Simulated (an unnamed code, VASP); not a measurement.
Two plane-wave programs on Mg

```
CELL_PARAMETERS angstrom
0.00000 3.15382 3.15382
3.15382 0.00000 3.15382
3.15382 3.15382 0.00000
ATOMIC_POSITIONS crystal
Mg 0.12500 0.12500 0.12500
Mg 0.87500 0.87500 0.87500
```

Alike in both runs: task relaxation of cell and atoms; functional LDA; k mesh 9 × 9 × 9; occupations fermi-dirac, width 0.1 eV; no spin polarisation.

|  | VASP | unnamed code |
| --- | --- | --- |
| version | VASP 6.6.1 | unnamed code |
| potentials or method | VASP PAW LDA potentials, release 64 (Mg), cutoff 600 eV | plane waves (420 eV) with PAW, scalar-relativistic |
| valence electrons in the cell | 4 | 20 |

|  | VASP | unnamed code | unnamed code less VASP |
| --- | --- | --- | --- |
| relaxed volume (Å³/atom) | 37.25 | 37.48 | +0.227 |
| relaxed cell length with the largest relative difference (Å) | 4.723 | 4.733 | +0.0096 |

The unnamed code warns that its potentials were made for another functional, while VASP's fit it. LDA's correlation is that of Perdew and Zunger in VASP and of Perdew and Wang (1992) in the unnamed code. VASP's potentials hold 4 valence electrons a cell and the unnamed code's 20, so a difference there can come from the potentials and not from the codes.

Noted on VASP's run: the volume moved by over 15 %.

Time and hardware:

- unnamed code: 2.2 s of wall time on 2 threads of an Intel Xeon Platinum 8559C (Emerald Rapids), started by `dft run input.yaml --threads 2 --pin off --max-ram 5120MiB --backend cpu --events-out ev --progress --plain --runs-dir out`.

Each time is that of a single run on a host shared with other jobs, which can slow it. The unnamed code's time covers its whole relaxation, of 5 steps. The unnamed code was a development build.
